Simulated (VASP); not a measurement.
# Ca8F15 (a cell with a defect) in VASP: single point with PBEsol

Aim: the single point of Ca8F15 (a cell with a defect) with PBEsol.

All numbers are computed with VASP 6.6.1; they aren't measurements. Logs are shortened: lines on timing, memory, paths and dates and some standing lists are left out, and cuts for length are marked.

## Step 1: The cell of the first run

The cell holds a defect, 23 atoms: a = 7.465 Å, b = 7.465 Å, c = 7.465 Å, α = 60.00°, β = 60.00°, γ = 60.00°.

## Step 2: Single point, PBEsol, collinear spin

INCAR

```
ALGO = Normal
EDIFF = 1E-6
ENCUT = 520
GGA = PS
GGA_COMPAT = False
ISIF = 2
ISMEAR = 0
ISPIN = 2
LASPH = True
LCHARG = False
LORBIT = 11
LREAL = False
LWAVE = False
MAGMOM = 0 0 0 0 0 0 0 0 1 0 0 0 0 0 0 0 0 0 0 0 0 0 0
NBANDS = 114
NELM = 200
PREC = Accurate
SIGMA = 0.02
```

KPOINTS

```
k-points
0
Gamma
  2 2 2
```

POSCAR

```
Ca8F15
1.0
    0.0000000000      5.2786000000      5.2786000000
    5.2786000000      0.0000000000      5.2786000000
    5.2786000000      5.2786000000      0.0000000000
Ca F
8 15
Direct
   -0.0000141992     -0.0000141992     -0.0000140736
   -0.0000141992     -0.0000141992      0.5000424721
   -0.0000143262      0.5000424509     -0.0000140624
    0.0010091460      0.4996636775      0.4996635882
    0.5000424509     -0.0000143262     -0.0000140624
    0.4996636775      0.0010091460      0.4996635882
    0.4996637083      0.4996637083      0.0010091997
    0.4996637083      0.4996637083      0.4996633837
    0.3731230282      0.3731230282     -0.1231230282
    0.3749999647      0.3749999647      0.3750000353
    0.1249300644      0.1249300644      0.6250699356
    0.1249300840      0.6250698683      0.1249300858
    0.3731228734      0.8768770941      0.3731230137
    0.1249300840      0.6250698683      0.6250699620
    0.3731228734      0.8768770941      0.8768770189
    0.6250698683      0.1249300840      0.1249300858
    0.8768770941      0.3731228734      0.3731230137
    0.6250698683      0.1249300840      0.6250699620
    0.8768770941      0.3731228734      0.8768770189
    0.6250699155      0.6250699155      0.1249300845
    0.8768770740      0.8768770740      0.3731229260
    0.6250000877      0.6250000877      0.6249999123
    0.8750000598      0.8750000598      0.8749999402
```

Potentials or basis: VASP PAW PBE potentials, release 64 (Ca_sv, F).

On the command line:

```console
cat potpaw_PBE.64/Ca_sv/POTCAR potpaw_PBE.64/F/POTCAR > POTCAR
mpirun -np 1 vasp_std > vasp.out
```

OUTCAR:

```text
EDIFF = 1E-6
   ENCUT = 520
   GGA = PS
   ISIF = 2
   ISMEAR = 0
   ISPIN = 2
   LASPH = True
   LORBIT = 11
   LREAL = False
   NELM = 200
   PREC = Accurate

 ion  position               nearest neighbor table
   1  1.000  1.000  1.000-  21 2.27  19 2.27  15 2.27  12 2.29  16 2.29  11 2.29  23 2.29
   2  1.000  1.000  0.500-  21 2.27  17 2.27  13 2.27  18 2.29  14 2.29  11 2.29  23 2.29
   3  1.000  0.500  1.000-  19 2.27  17 2.27   9 2.27  20 2.29  14 2.29  12 2.29  23 2.29
   4  0.001  0.500  0.500-  10 2.28  12 2.28  14 2.28  11 2.28  22 2.29  21 2.30  17 2.30  19 2.30

   5  0.500  1.000  1.000-  15 2.27  13 2.27   9 2.27  20 2.29  18 2.29  16 2.29  23 2.29
   6  0.500  0.001  0.500-  10 2.28  16 2.28  18 2.28  11 2.28  22 2.29  21 2.30  13 2.30  15 2.30
[... 6 lines left out ...]
  10  0.375  0.375  0.375-   4 2.28   6 2.28   7 2.28   8 2.28
  11  0.125  0.125  0.625-   4 2.28   6 2.28   2 2.29   1 2.29
  12  0.125  0.625  0.125-   4 2.28   7 2.28   1 2.29   3 2.29
  13  0.373  0.877  0.373-   2 2.27   5 2.27   8 2.30   6 2.30
  14  0.125  0.625  0.625-   4 2.28   8 2.28   2 2.29   3 2.29
  15  0.373  0.877  0.877-   1 2.27   5 2.27   7 2.30   6 2.30
  16  0.625  0.125  0.125-   6 2.28   7 2.28   1 2.29   5 2.29
  17  0.877  0.373  0.373-   2 2.27   3 2.27   8 2.30   4 2.30
  18  0.625  0.125  0.625-   6 2.28   8 2.28   2 2.29   5 2.29
  19  0.877  0.373  0.877-   1 2.27   3 2.27   7 2.30   4 2.30
  20  0.625  0.625  0.125-   7 2.28   8 2.28   3 2.29   5 2.29
  21  0.877  0.877  0.373-   1 2.27   2 2.27   4 2.30   6 2.30
  22  0.625  0.625  0.625-   4 2.29   6 2.29   7 2.29   8 2.29
  23  0.875  0.875  0.875-   2 2.29   1 2.29   3 2.29   5 2.29

  LATTYP: Found a face centered cubic cell.
 ALAT       =    10.5572000000

  Lattice vectors:

 A1 = (   0.0000000000,   5.2786000000,   5.2786000000)
 A2 = (   5.2786000000,   0.0000000000,   5.2786000000)
 A3 = (   5.2786000000,   5.2786000000,   0.0000000000)

Analysis of symmetry for initial positions (statically):
=====================================================================
 Subroutine PRICEL returns:
 Original cell was already a primitive cell.

 Routine SETGRP: Setting up the symmetry group for a
 face centered cubic supercell.

 Subroutine GETGRP returns: Found 24 space group operations
 (whereof  6 operations were pure point group operations)
 out of a pool of 48 trial point group operations.

The static configuration has the point symmetry C_3v.
 The point group associated with its full space group is T_d .

Analysis of symmetry for dynamics (positions and initial velocities):
=====================================================================
 Subroutine PRICEL returns:
 Original cell was already a primitive cell.

 Routine SETGRP: Setting up the symmetry group for a
 face centered cubic supercell.

 Subroutine GETGRP returns: Found 24 space group operations
 (whereof  6 operations were pure point group operations)
 out of a pool of 48 trial point group operations.

The dynamic configuration has the point symmetry C_3v.
 The point group associated with its full space group is T_d .

Analysis of structural, dynamic, and magnetic symmetry:
=====================================================================
 Subroutine PRICEL returns:
 Original cell was already a primitive cell.

 Routine SETGRP: Setting up the symmetry group for a
 face centered cubic supercell.

 Subroutine GETGRP returns: Found  4 space group operations
 (whereof  2 operations were pure point group operations)
 out of a pool of 48 trial point group operations.

The overall configuration has the point symmetry C_1h.
 The point group associated with its full space group is C_2v.

 Subroutine INISYM returns: Found  4 space group operations
 (whereof  2 operations are pure point group operations),
 and found     1 'primitive' translations

----------------------------------------------------------------------------------------

                                     Primitive cell

  volume of cell :     294.1618

  direct lattice vectors                    reciprocal lattice vectors
     0.000000000  5.278600000  5.278600000    -0.094722085  0.094722085  0.094722085
     5.278600000  0.000000000  5.278600000     0.094722085 -0.094722085  0.094722085
     5.278600000  5.278600000  0.000000000     0.094722085  0.094722085 -0.094722085

  length of vectors
     7.465067710  7.465067710  7.465067710     0.164063465  0.164063465  0.164063465

  position of ions in fractional coordinates (direct lattice)
     0.999985801  0.999985801  0.999985926
     0.999985801  0.999985801  0.500042472
     0.999985674  0.500042451  0.999985938
     0.001009146  0.499663678  0.499663588
     0.500042451  0.999985674  0.999985938
     0.499663678  0.001009146  0.499663588
[... 15 lines left out ...]
     0.625000088  0.625000088  0.624999912
     0.875000060  0.875000060  0.874999940

  ion indices of the primitive-cell ions
   primitive index   ion index
[... 46 lines left out ...]
 ===========================================

 Found      5 irreducible k-points:

 Following reciprocal coordinates:
            Coordinates               Weight
  0.000000  0.000000  0.000000      1.000000
  0.500000  0.000000  0.000000      2.000000
  0.000000  0.000000  0.500000      2.000000
  0.500000  0.500000  0.000000      1.000000
  0.000000  0.500000  0.500000      2.000000
   k-points           NKPTS =      5   k-points in BZ     NKDIM =      5   number of bands    NBANDS=    114
   number of dos      NEDOS =    301   number of ions     NIONS =     23
   total plane-waves  NPLWV = 175616
   dimension x,y,z NGX =    56 NGY =   56 NGZ =   56
   dimension x,y,z NGXF=   112 NGYF=  112 NGZF=  112
   ions per type =               8  15
   NGX,Y,Z   is equivalent  to a cutoff of  12.47, 12.47, 12.47 a.u.
   NGXF,Y,Z  is equivalent  to a cutoff of  24.94, 24.94, 24.94 a.u.
 SYSTEM =  unknown system
   PREC   = accura    normal or accurate (medium, high low for compatibility)
   ISTART =      0    job   : 0-new  1-cont  2-samecut
   ICHARG =      2    charge: 1-file 2-atom 10-const
   ISPIN  =      2    spin polarized calculation?
   LNONCOLLINEAR =      F non collinear calculations
   LSORBIT =      F    spin-orbit coupling
   LASPH  =      T    aspherical Exc in radial PAW
   ENCUT  =  520.0 eV  38.22 Ry    6.18 a.u.  13.88 13.88 13.88*2*pi/ulx,y,z
   NELM   =    200;   NELMIN=  2; NELMDL= -5     # of ELM steps
   EDIFF  = 0.1E-05   stopping-criterion for ELM
   LREAL  =      F    real-space projection
   EDIFFG = 0.1E-04   stopping-criterion for IOM
   NSW    =      0    number of steps for IOM
   IBRION =     -1    ionic relax: 0-MD 1-quasi-New 2-CG
   NFREE  =      0    steps in history (QN), initial steepest desc. (CG)
   ISIF   =      2    stress and relaxation
   ISYM   =      2    0-nonsym 1-usesym 2-fastsym
   POTIM  = 0.5000    time-step for ionic-motion
   TEBEG  =    0.0;   TEEND  =   0.0 temperature during run
   PSTRESS=    0.0 pullay stress
   NELECT =     185.0000    total number of electrons
   NUPDOWN=      -1.0000    fix difference up-down
   EMIN   =  10.00;   EMAX   =-10.00  energy-range for DOS
   EFERMI =   0.00;   METHOD = LEGACY
   ISMEAR =     0;   SIGMA  =   0.02  broadening in eV -4-tet -1-fermi 0-gaus
   EFERMI_NEDOS =   21; number of points for ismear=-14 and -15
   IALGO  =     38    algorithm
   IMIX   =      4    mixing-type and parameters
     AMIX     =   0.40;   BMIX     =  1.00
     AMIX_MAG =   1.60;   BMIX_MAG =  1.00
  volume/ion in A,a.u.               =      12.79        86.31
  Fermi-wavevector in a.u.,A,eV,Ry     =   1.402609  2.650547 26.766909  1.967312
  Thomas-Fermi vector in A             =   2.525354
   LORBIT       =     11    0 simple, 1 ext, 2 COOP (PROOUT), +10 PAW based schemes
   GGA     = PS    functional components
   LHFCALC =     F    Hartree Fock is set to
   AEXX    =    0.0000 exact exchange contribution
   IVDW    =     0    specifies the selected vdW correction
   LEPSILON=     F    determine dielectric tensor
   LRPA    =     F    only Hartree local field effects (RPA)
 spin polarized calculation
 Gauss-broadening in eV      SIGMA  =   0.02
  energy-cutoff  :      520.00
  volume of cell :      294.16
 maximum number of plane-waves:      7954
 NGX is ok and might be reduce to    56

 number of electron     185.0000154 magnetization       0.9999890

 Free energy of the ion-electron system (eV)
  ---------------------------------------------------
  ext. energy  EPLUGINS =         0.00000000
  ---------------------------------------------------
  free energy    TOTEN  =      -133.93568805 eV

  energy without entropy =     -133.93568805  energy(sigma->0) =     -133.93568805

 E-fermi :   5.2648     XC(G=0): -10.2998

 val. band max:        5.1547859429   @ k =   0.0000   0.5000   0.5000
 cond. band min:       6.0085005196   @ k =   0.0000   0.0000   0.0000
 fundamental gap:      0.8537145766
 Fermi energy:         5.2648310547

 spin component 1

 k-point     1 :       0.0000    0.0000    0.0000
  band No.  band energies     occupation
      1     -36.0520      1.00000
      2     -36.0026      1.00000
      3     -36.0026      1.00000
      4     -36.0026      1.00000
      5     -35.9454      1.00000
      6     -35.9177      1.00000
[... 524 lines left out ...]
    103       8.9264      0.00000
    104       9.1046      0.00000
 Fermi energy:         5.2648310547

 spin component 2

 k-point     1 :       0.0000    0.0000    0.0000
  band No.  band energies     occupation
      1     -36.0477      1.00000
      2     -36.0006      1.00000
      3     -36.0006      1.00000
      4     -36.0006      1.00000
      5     -35.9054      1.00000
      6     -35.8759      1.00000
[... 524 lines left out ...]
    103       9.0024      0.00000
    104       9.1237      0.00000
 [bands above 104 left out]

------------------------ aborting loop because EDIFF is reached ----------------------------------------

  FORCE on cell =-STRESS in cart. coord.  units (eV):
  Direction    XX          YY          ZZ          XY          YZ          ZX
  --------------------------------------------------------------------------------------
  -------------------------------------------------------------------------------------
  Total       15.5129457     15.5129457     15.5129728      0.0000422      0.0000000     -0.0000000
  in kB       84.4925854     84.4925854     84.4927326      0.0002296      0.0000000     -0.0000000
  external PRESSURE =      84.4926345 kB  Pullay stress =       0.0000000 kB

 VOLUME and BASIS-vectors are now :
 -----------------------------------------------------------------------------
  energy-cutoff  :      520.00
  volume of cell :      294.16
      direct lattice vectors                 reciprocal lattice vectors
     0.000000000  5.278600000  5.278600000    -0.094722085  0.094722085  0.094722085
     5.278600000  0.000000000  5.278600000     0.094722085 -0.094722085  0.094722085
     5.278600000  5.278600000  0.000000000     0.094722085  0.094722085 -0.094722085

 POSITION                                       TOTAL-FORCE (eV/Angst)
 -----------------------------------------------------------------------------------
     10.55705     10.55705     10.55705         0.016074      0.016074      0.016090
      7.91805      7.91805     10.55705        -0.016074     -0.016074      0.016090
      7.91805     10.55705      7.91805        -0.016095      0.016095     -0.016067
      5.27505      2.64285      2.64285         0.003632     -0.003632     -0.003640
     10.55705      7.91805      7.91805         0.016095     -0.016095     -0.016067
      2.64285      5.27505      2.64285        -0.003632      0.003632     -0.003640
[... 15 lines left out ...]
      6.59825      6.59825      6.59825        -0.000000      0.000000      0.000007
      9.23755      9.23755      9.23755        -0.000000      0.000000     -0.000009
 -----------------------------------------------------------------------------------
    total drift:                                0.000005      0.000005      0.000010

  FREE ENERGIE OF THE ION-ELECTRON SYSTEM (eV)
  ---------------------------------------------------
  free  energy   TOTEN  =      -133.9356880492 eV

  energy  without entropy=     -133.9356880492  energy(sigma->0) =     -133.93568805

 total charge

# of ion       s       p       d       tot
------------------------------------------
    1        2.033   5.881   0.278   8.191
    2        2.033   5.881   0.278   8.191
    3        2.033   5.881   0.278   8.191
    4        2.029   5.884   0.269   8.182
    5        2.033   5.881   0.278   8.191
    6        2.029   5.884   0.269   8.182
[... 15 lines left out ...]
   22        1.733   4.394   0.000   6.127
   23        1.734   4.394   0.000   6.128
--------------------------------------------------
tot         42.256 112.965   2.186 157.407

 magnetization (x)

# of ion       s       p       d       tot
------------------------------------------
    1        0.008   0.007   0.034   0.049
    2        0.008   0.007   0.034   0.049
    3        0.008   0.007   0.034   0.049
    4        0.001   0.000   0.001   0.002
    5        0.008   0.007   0.034   0.049
    6        0.001   0.000   0.001   0.002
[... 15 lines left out ...]
   22        0.000   0.001   0.000   0.001
   23        0.001   0.008   0.000   0.009
--------------------------------------------------
tot          0.048   0.073   0.138   0.258
```

It took 13 min on 1 thread of Oxide Virtual Turin-like, shared host; peak memory 0.63 GiB.

What came out:

| Property | Result |
| --- | --- |
| Free energy | -133.9357 eV |
| Pressure | 8.4 GPa |
| Largest force | 0.028 eV/Å |
| Band gap on the k mesh | 0.85 eV |
| Net moment | 1.00 μB per cell |
| Site moments | Ca +0.05, +0.00 (each value once); F +0.01, +0.00 (each value once) μB |
| Valence electrons inside the program's atomic spheres | Ca 8.19, 8.18 (each value once); F 6.12, 6.13 (each value once) |

Forces on the atoms (eV/Å):
```
Ca   0.016  0.016  0.016
Ca  -0.016 -0.016  0.016
Ca  -0.016  0.016 -0.016
Ca   0.004 -0.004 -0.004
Ca   0.016 -0.016 -0.016
Ca  -0.004  0.004 -0.004
Ca  -0.004 -0.004  0.004
Ca   0.004  0.004  0.004
F    0.000  0.000  0.003
F    0.000  0.000  0.000
F    0.000  0.000  0.010
F    0.000  0.010  0.000
F    0.000  0.003  0.000
F   -0.010  0.000  0.000
F   -0.003  0.000  0.000
F    0.010  0.000  0.000
F    0.003  0.000  0.000
F    0.000 -0.010  0.000
F    0.000 -0.003  0.000
F    0.000  0.000 -0.010
F    0.000  0.000 -0.003
F    0.000  0.000  0.000
F    0.000  0.000  0.000
```

Levels at points of the mesh, in eV from the valence-band top:
Spin up:
| k point | band 89 | band 90 | band 91 | band 92 | band 93 | band 94 | band 95 | band 96 | band 97 | band 98 |
| --- | --- | --- | --- | --- | --- | --- | --- | --- | --- | --- |
| (0.00, 0.00, 0.00) | -6.16 | -5.92 | -5.92 | -5.92 | -0.33 | 2.16 | 2.16 | 2.16 | 2.53 | 3.64 |
| (0.50, 0.00, 0.00) | -6.33 | -6.32 | -6.32 | -6.32 | -0.03 | 2.33 | 2.44 | 2.44 | 2.88 | 2.90 |
| (0.00, 0.00, 0.50) | -6.33 | -6.32 | -6.32 | -6.32 | -0.03 | 2.33 | 2.44 | 2.44 | 2.88 | 2.90 |
| (0.50, 0.50, 0.00) | -6.09 | -6.07 | -6.00 | -6.00 | 0.00 | 2.40 | 2.40 | 2.43 | 3.02 | 3.02 |
| (0.00, 0.50, 0.50) | -6.09 | -6.07 | -6.00 | -6.00 | 0.00 | 2.40 | 2.40 | 2.43 | 3.02 | 3.02 |
Spin down:
```tsv
k point	band 88	band 89	band 90	band 91	band 92	band 93	band 94	band 95	band 96	band 97
(0.00, 0.00, 0.00)	-6.16	-6.16	-5.91	-5.91	-5.91	0.85	2.33	2.33	2.33	2.87
(0.50, 0.00, 0.00)	-6.33	-6.33	-6.31	-6.31	-6.31	1.39	2.65	2.72	2.72	2.91
(0.00, 0.00, 0.50)	-6.33	-6.33	-6.31	-6.31	-6.31	1.39	2.65	2.72	2.72	2.91
(0.50, 0.50, 0.00)	-6.08	-6.08	-6.06	-5.99	-5.99	1.47	2.65	2.65	2.75	3.09
(0.00, 0.50, 0.50)	-6.08	-6.08	-6.06	-5.99	-5.99	1.47	2.65	2.65	2.75	3.09
```

Caveat: the k points lie up to 0.52 Å⁻¹ apart; the PAW data sets were made with another functional, which shifts forces and pressure a little.
